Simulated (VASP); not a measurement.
# Bi2Te2PtSe3 (an interface model) in VASP: single point with PBE

Aim: the single point of Bi2Te2PtSe3 (an interface model) with PBE.

All numbers are computed with VASP 6.6.1; they aren't measurements. Logs are shortened: lines on timing, memory, paths and dates and some standing lists are left out, and cuts for length are marked.

## 1. The cell of the first run

The cell holds layers of an interface, 8 atoms: a = 4.103 Å, b = 4.103 Å, c = 28.400 Å, α = 90.00°, β = 90.00°, γ = 120.00°.

## 2. Single point, PBE

File INCAR:

```
  PREC = Accurate
  ENCUT = 400
  EDIFF = 1E-6
  ISMEAR = 0
  SIGMA = 0.04
  LREAL = False
  LASPH = True
  NELM = 120
  ALGO = Normal
  ISIF = 2
  LWAVE = False
  LCHARG = True
  LDIPOL = True
  IDIPOL = 3
  DIPOL = 0.5 0.5 0.500
  GGA = PE
  LELF = True
  LVHAR = True
  LVACPOTAV = True
  NBANDS = 45
  GGA_COMPAT = False
  NELMDL = -8
```

File KPOINTS:

```
Automatic mesh
0
Gamma
  12 12 1
```

File POSCAR:

```
Bi2Te2PtSe3
1.0
    4.1034951794      0.0000000000      0.0000000000
   -2.0517475897      3.5537310697      0.0000000000
    0.0000000000      0.0000000000     28.4000000000
Te Pt Se Bi
2 1 3 2
Direct
    0.3333333333      0.6666666667      0.2622503955
    0.6666666667      0.3333333333      0.3572873789
    0.0000000000      0.0000000000      0.3097954971
    0.0000000000      0.0000000000      0.4878804255
    0.3333333333      0.6666666667      0.6142540933
    0.6666666667      0.3333333333      0.7405709615
    0.6666666667      0.3333333333      0.5444827032
    0.0000000000      0.0000000000      0.6841827704
```

Potentials or basis: VASP PAW PBE potentials, release 64 (Te, Pt, Se, Bi_d).

On the command line:

```
cat potpaw_PBE.64/Te/POTCAR potpaw_PBE.64/Pt/POTCAR potpaw_PBE.64/Se/POTCAR potpaw_PBE.64/Bi_d/POTCAR > POTCAR
mpirun -np 1 vasp_std > vasp.out
```

OUTCAR:

```text
PREC = Accurate
   ENCUT = 400
   EDIFF = 1E-6
   ISMEAR = 0
   LREAL = False
   LASPH = True
   NELM = 120
   ISIF = 2
   GGA = PE
   NELMDL = -8

 ion  position               nearest neighbor table
   1  0.333  0.667  0.262-   3 2.73   3 2.73   3 2.73   2 3.59   2 3.59   2 3.59
   2  0.667  0.333  0.357-   3 2.73   3 2.73   3 2.73   1 3.59   1 3.59   1 3.59
   3  0.000  0.000  0.310-   2 2.73   2 2.73   2 2.73   1 2.73   1 2.73   1 2.73
   4  0.000  0.000  0.488-   7 2.86   7 2.86   7 2.86
   5  0.333  0.667  0.614-   7 3.09   7 3.09   7 3.09   8 3.09   8 3.09   8 3.09
   6  0.667  0.333  0.741-   8 2.86   8 2.86   8 2.86
   7  0.667  0.333  0.544-   4 2.86   4 2.86   4 2.86   5 3.09   5 3.09   5 3.09
   8  0.000  0.000  0.684-   6 2.86   6 2.86   6 2.86   5 3.09   5 3.09   5 3.09

  LATTYP: Found a hexagonal cell.
 ALAT       =     4.1034951794
 C/A-ratio  =     6.9209292952

  Lattice vectors:

 A1 = (   4.1034951794,   0.0000000000,   0.0000000000)
 A2 = (  -2.0517475897,   3.5537310697,   0.0000000000)
 A3 = (   0.0000000000,   0.0000000000,  28.4000000000)

Analysis of symmetry for initial positions (statically):
=====================================================================
 Subroutine PRICEL returns:
 Original cell was already a primitive cell.

 Routine SETGRP: Setting up the symmetry group for a
 hexagonal supercell.

 Subroutine GETGRP returns: Found  6 space group operations
 (whereof  6 operations were pure point group operations)
 out of a pool of 24 trial point group operations.

The static configuration has the point symmetry C_3v.

Analysis of symmetry for dynamics (positions and initial velocities):
=====================================================================
 Subroutine PRICEL returns:
 Original cell was already a primitive cell.

 Routine SETGRP: Setting up the symmetry group for a
 hexagonal supercell.

 Subroutine GETGRP returns: Found  6 space group operations
 (whereof  6 operations were pure point group operations)
 out of a pool of 24 trial point group operations.

The dynamic configuration has the point symmetry C_3v.

 Subroutine INISYM returns: Found  6 space group operations
 (whereof  6 operations are pure point group operations),
 and found     1 'primitive' translations

----------------------------------------------------------------------------------------

                                     Primitive cell

  volume of cell :     414.1492

  direct lattice vectors                    reciprocal lattice vectors
     4.103495179  0.000000000  0.000000000     0.243694693  0.140697197  0.000000000
    -2.051747590  3.553731070  0.000000000     0.000000000  0.281394394  0.000000000
     0.000000000  0.000000000 28.400000000     0.000000000  0.000000000  0.035211268

  length of vectors
     4.103495179  4.103495179 28.400000000     0.281394394  0.281394394  0.035211268

  position of ions in fractional coordinates (direct lattice)
     0.333333333  0.666666667  0.262250395
     0.666666667  0.333333333  0.357287379
     0.000000000  0.000000000  0.309795497
     0.000000000  0.000000000  0.487880426
     0.333333333  0.666666667  0.614254093
     0.666666667  0.333333333  0.740570961
     0.666666667  0.333333333  0.544482703
     0.000000000  0.000000000  0.684182770

  ion indices of the primitive-cell ions
   primitive index   ion index
                 1           1
                 2           2
                 3           3
                 4           4
                 5           5
                 6           6
                 7           7
                 8           8

----------------------------------------------------------------------------------------

 KPOINTS: Automatic mesh

Automatic generation of k-mesh.
 Grid dimensions read from file:
 generate k-points for:   12   12    1

 Generating k-lattice:

  Cartesian coordinates                     Fractional coordinates (reciprocal lattice)
     0.020307891  0.011724766  0.000000000     0.083333333  0.000000000  0.000000000
     0.000000000  0.023449533  0.000000000     0.000000000  0.083333333  0.000000000
     0.000000000  0.000000000  0.035211268     0.000000000  0.000000000  1.000000000

  Length of vectors
     0.023449533  0.023449533  0.035211268

  Shift w.r.t. Gamma in fractional coordinates (k-lattice)
     0.000000000  0.000000000  0.000000000

 Subroutine IBZKPT returns following result:
 ===========================================

 Found     19 irreducible k-points:

 Following reciprocal coordinates:
            Coordinates               Weight
  0.000000  0.000000  0.000000      1.000000
  0.083333 -0.000000  0.000000      6.000000
  0.166667 -0.000000  0.000000      6.000000
  0.250000 -0.000000  0.000000      6.000000
  0.333333 -0.000000  0.000000      6.000000
  0.416667 -0.000000  0.000000      6.000000
[... 11 lines left out ...]
  0.333333  0.250000  0.000000     12.000000
  0.333333  0.333333  0.000000      2.000000
   k-points           NKPTS =     19   k-points in BZ     NKDIM =     19   number of bands    NBANDS=     45
   number of dos      NEDOS =    301   number of ions     NIONS =      8
   total plane-waves  NPLWV = 150528
   dimension x,y,z NGX =    28 NGY =   28 NGZ =  192
   dimension x,y,z NGXF=    56 NGYF=   56 NGZF=  384
   ions per type =               2   1   3   2
   NGX,Y,Z   is equivalent  to a cutoff of  11.34, 11.34, 11.24 a.u.
   NGXF,Y,Z  is equivalent  to a cutoff of  22.69, 22.69, 22.48 a.u.
 SYSTEM =  unknown system
   PREC   = accura    normal or accurate (medium, high low for compatibility)
   ISTART =      0    job   : 0-new  1-cont  2-samecut
   ICHARG =      2    charge: 1-file 2-atom 10-const
   ISPIN  =      1    spin polarized calculation?
   LNONCOLLINEAR =      F non collinear calculations
   LSORBIT =      F    spin-orbit coupling
   LASPH  =      T    aspherical Exc in radial PAW
   ENCUT  =  400.0 eV  29.40 Ry    5.42 a.u.   6.69  6.69 46.31*2*pi/ulx,y,z
   NELM   =    120;   NELMIN=  2; NELMDL= -8     # of ELM steps
   EDIFF  = 0.1E-05   stopping-criterion for ELM
   LREAL  =      F    real-space projection
   EDIFFG = 0.1E-04   stopping-criterion for IOM
   NSW    =      0    number of steps for IOM
   IBRION =     -1    ionic relax: 0-MD 1-quasi-New 2-CG
   NFREE  =      0    steps in history (QN), initial steepest desc. (CG)
   ISIF   =      2    stress and relaxation
   ISYM   =      2    0-nonsym 1-usesym 2-fastsym
   POTIM  = 0.5000    time-step for ionic-motion
   TEBEG  =    0.0;   TEEND  =   0.0 temperature during run
   PSTRESS=    0.0 pullay stress
   NELECT =      70.0000    total number of electrons
   NUPDOWN=      -1.0000    fix difference up-down
   EMIN   =  10.00;   EMAX   =-10.00  energy-range for DOS
   EFERMI =   0.00;   METHOD = LEGACY
   ISMEAR =     0;   SIGMA  =   0.04  broadening in eV -4-tet -1-fermi 0-gaus
   EFERMI_NEDOS =   21; number of points for ismear=-14 and -15
   IALGO  =     38    algorithm
   IMIX   =      4    mixing-type and parameters
     AMIX     =   0.40;   BMIX     =  1.00
     AMIX_MAG =   1.60;   BMIX_MAG =  1.00
  volume/ion in A,a.u.               =      51.77       349.35
  Fermi-wavevector in a.u.,A,eV,Ry     =   0.905153  1.710491 11.147275  0.819302
  Thomas-Fermi vector in A             =   2.028686
   LORBIT       =      0    0 simple, 1 ext, 2 COOP (PROOUT), +10 PAW based schemes
   GGA     = PE    functional components
   LHFCALC =     F    Hartree Fock is set to
   AEXX    =    0.0000 exact exchange contribution
   IVDW    =     0    specifies the selected vdW correction
   LEPSILON=     F    determine dielectric tensor
   LRPA    =     F    only Hartree local field effects (RPA)
 non-spin polarized calculation
 Gauss-broadening in eV      SIGMA  =   0.04
  energy-cutoff  :      400.00
  volume of cell :      414.15
 maximum number of plane-waves:      7581
 NGX is ok and might be reduce to    28
   NGX = 13   NGY = 13   NGZ = 93

 dipolmoment           0.000000      0.000000     -0.007189 electrons x Angstroem

 number of electron      70.0000000 magnetization

 dipolmoment           0.000000      0.000000      0.011658 electrons x Angstroem

 Free energy of the ion-electron system (eV)
  ---------------------------------------------------
  ext. energy  EPLUGINS =         0.00000000
  ---------------------------------------------------
  free energy    TOTEN  =       -33.66916112 eV

  energy without entropy =      -33.66915997  energy(sigma->0) =      -33.66916055

 E-fermi :   0.9629     XC(G=0):  -5.7555

 val. band max:        0.8492757862   @ k =   0.1667   0.0833   0.0000
 cond. band min:       1.0583196950   @ k =   0.0000   0.0000   0.0000
 fundamental gap:      0.2090439088
 Fermi energy:         0.9628900643

 k-point     1 :       0.0000    0.0000    0.0000
  band No.  band energies     occupation
      1     -22.6050      2.00000
      2     -22.6050      2.00000
      3     -22.5937      2.00000
      4     -22.5937      2.00000
      5     -22.5876      2.00000
      6     -22.5761      2.00000
[... 37 lines left out ...]
     44       4.7985      0.00000
     45       5.1342      0.00000

 k-point     2 :       0.0833   -0.0000    0.0000
  band No.  band energies     occupation
      1     -22.6056      2.00000
      2     -22.6030      2.00000
      3     -22.5943      2.00000
      4     -22.5917      2.00000
      5     -22.5865      2.00000
      6     -22.5775      2.00000
[... 37 lines left out ...]
     44       5.0310      0.00000
     45       5.5043      0.00000

 k-point     3 :       0.1667   -0.0000    0.0000
  band No.  band energies     occupation
      1     -22.6076      2.00000
      2     -22.5977      2.00000
      3     -22.5963      2.00000
      4     -22.5864      2.00000
      5     -22.5836      2.00000
      6     -22.5806      2.00000
[... 757 lines left out ...]
     44       5.3651      0.00000
     45       6.3657      0.00000

 k-point    19 :       0.3333    0.3333    0.0000
  band No.  band energies     occupation
      1     -22.6042      2.00000
      2     -22.5949      2.00000
      3     -22.5927      2.00000
      4     -22.5842      2.00000
      5     -22.5830      2.00000
      6     -22.5808      2.00000
[... 37 lines left out ...]
     44       5.4976      0.00000
     45       7.1894      0.00000

------------------------ aborting loop because EDIFF is reached ----------------------------------------

  FORCE on cell =-STRESS in cart. coord.  units (eV):
  Direction    XX          YY          ZZ          XY          YZ          ZX
  --------------------------------------------------------------------------------------
  -------------------------------------------------------------------------------------
  Total        0.0989717      0.0989717     -0.0639363      0.0000000      0.0000000      0.0000000
  in kB        0.3828819      0.3828819     -0.2473438      0.0000000      0.0000000      0.0000000
  external PRESSURE =       0.1728066 kB  Pullay stress =       0.0000000 kB

 VOLUME and BASIS-vectors are now :
 -----------------------------------------------------------------------------
  energy-cutoff  :      400.00
  volume of cell :      414.15
      direct lattice vectors                 reciprocal lattice vectors
     4.103495179  0.000000000  0.000000000     0.243694693  0.140697197  0.000000000
    -2.051747590  3.553731070  0.000000000     0.000000000  0.281394394  0.000000000
     0.000000000  0.000000000 28.400000000     0.000000000  0.000000000  0.035211268

 POSITION                                       TOTAL-FORCE (eV/Angst)
 -----------------------------------------------------------------------------------
     -0.00000      2.36915      7.44791         0.000000      0.000000      0.015207
      2.05175      1.18458     10.14696         0.000000     -0.000000     -0.015297
      0.00000      0.00000      8.79819         0.000000      0.000000     -0.000788
      0.00000      0.00000     13.85580         0.000000      0.000000     -0.012719
     -0.00000      2.36915     17.44482         0.000000      0.000000      0.000878
      2.05175      1.18458     21.03222        -0.000000      0.000000      0.013730
      2.05175      1.18458     15.46331        -0.000000      0.000000      0.009662
      0.00000      0.00000     19.43079         0.000000     -0.000000     -0.010673
 -----------------------------------------------------------------------------------
    total drift:                               -0.000000     -0.000000     -0.000932

  FREE ENERGIE OF THE ION-ELECTRON SYSTEM (eV)
  ---------------------------------------------------
  free  energy   TOTEN  =       -33.6691611201 eV

  energy  without entropy=      -33.6691599707  energy(sigma->0) =      -33.66916055

 vacuum level on the upper side and lower side of the slab         5.881         5.737
```

It took 9.4 min on 1 thread of Oxide Virtual Turin-like, shared host; peak memory 0.52 GiB.

Results:

```
Free energy            : -33.6692 eV
Largest force          : 0.015 eV/Å
Band gap on the k mesh : 0.21 eV (least direct gap 0.28 eV)
```

Forces in eV/Å, atoms in the order of the input:
```
Te   0.000  0.000  0.015
Te   0.000  0.000 -0.015
Pt   0.000  0.000 -0.001
Se   0.000  0.000 -0.013
Se   0.000  0.000  0.001
Se   0.000  0.000  0.014
Bi   0.000  0.000  0.010
Bi   0.000  0.000 -0.011
```

Levels at points of the mesh, in eV from the valence-band top:
```tsv
k point	band 31	band 32	band 33	band 34	band 35	band 36	band 37	band 38	band 39	band 40
(0.00, 0.00, 0.00)	-1.42	-1.23	-0.28	-0.07	-0.07	0.21	1.39	1.39	1.90	2.25
(0.50, 0.00, 0.00)	-2.11	-2.01	-1.63	-1.54	-1.32	0.79	1.61	1.91	1.92	2.11
```

Caveat: spin-orbit coupling is left out, which moves the levels of the heavy elements.
